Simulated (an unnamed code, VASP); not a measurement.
**SnO in VASP and in the unnamed code**

```xyz
8
Lattice="3.8202 0.0000 0.0000 0.0000 3.8202 0.0000 0.0000 0.0000 22.2261" Properties=species:S:1:pos:R:3 pbc="T T T"
Sn    1.9101    0.0000    4.5000
Sn    0.0000    1.9101    6.8630
Sn    1.4326    3.3426   11.0630
Sn   -0.4775    5.2527   13.4261
O     0.0000    0.0000    5.6815
O     1.9101    1.9101    5.6815
O    -0.4775    3.3426   12.2446
O     1.4326    5.2527   12.2446
```

Alike in both runs: task single point; functional PBE; dispersion D3(BJ); k mesh 7 × 7 × 1; occupations gaussian, width 0.05 eV; no spin polarisation.

|  | VASP | unnamed code |
| --- | --- | --- |
| version | VASP 6.6.1 | unnamed code |
| potentials or method | VASP PAW PBE potentials, release 64 (Sn_d, O) | scalar-relativistic, plane waves, PAW |
| plane-wave cutoff (eV) | 520 | 420 |
| valence electrons in the cell | 80 | 80 |

The unnamed code gave:

| Property | Result |
| --- | --- |
| gap on the k mesh at the Fermi level (eV) | 2.61 |
| least direct gap on the mesh (eV) | 2.63 |
| rms of the force components (eV/Å) | 0.024 |

**Question.** Which values does VASP return?

**Answer.** gap on the k mesh at the Fermi level (eV): 2.56; least direct gap on the mesh (eV): 2.58; rms of the force components (eV/Å): 0.056.

Run times:

|  | VASP | unnamed code |
| --- | --- | --- |
| wall time | not given | 54 s |
| run on | 1 core | 1 thread |
| processor | virtual AMD Turin | Arm Neoverse N1 |
| launch command | `mpirun -np 1 vasp_std > vasp.out` | `dft run input.yaml --threads 1 --pin off --max-ram 3072MiB --backend cpu --events-out ev --progress --plain --runs-dir out` |

Each run was timed once on a shared host, so it is rough. A run may also have computed things that aren't shown. The unnamed code was a development build. These times show the scale of the cost.
